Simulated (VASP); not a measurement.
A run of VASP 6.6.1:

The input INCAR:

```
SYSTEM = Au
PREC = Accurate
ENCUT = 500
EDIFF = 1E-6
ISMEAR = 0
SIGMA = 0.1
LREAL = .FALSE.
LASPH = .TRUE.
NELM = 120
ALGO = Normal
ISIF = 2
LWAVE = .FALSE.
LCHARG = .FALSE.
GGA = CA
NBANDS = 12
GGA_COMPAT = .FALSE.
```

KPOINTS

```
Automatic mesh
0
G
  8 8 8
  0 0 0
```

File POSCAR:

```
Au
1.0
   -1.6198059006      1.6198059006      1.6198059006
    1.6198059006     -1.6198059006      1.6198059006
    1.6198059006      1.6198059006     -1.6198059006
Au
1
Direct
    0.0000000000      0.0000000000      0.0000000000
```

Potentials or basis: VASP PAW LDA potentials, release 64 (Au).

Command:

```sh
$ cat potpaw_LDA.64/Au/POTCAR > POTCAR
$ mpirun -np 1 vasp_std > vasp.out
```

Hardware: 1 thread of Intel Xeon 8481C, on a shared host.

Problem. How long does it take, and how much memory?

Solution. Wall time 2.8 s on 1 thread of Intel Xeon 8481C, with other jobs on the host, peak memory 0.12 GiB. Counts: scf iterations 11, k points 29.
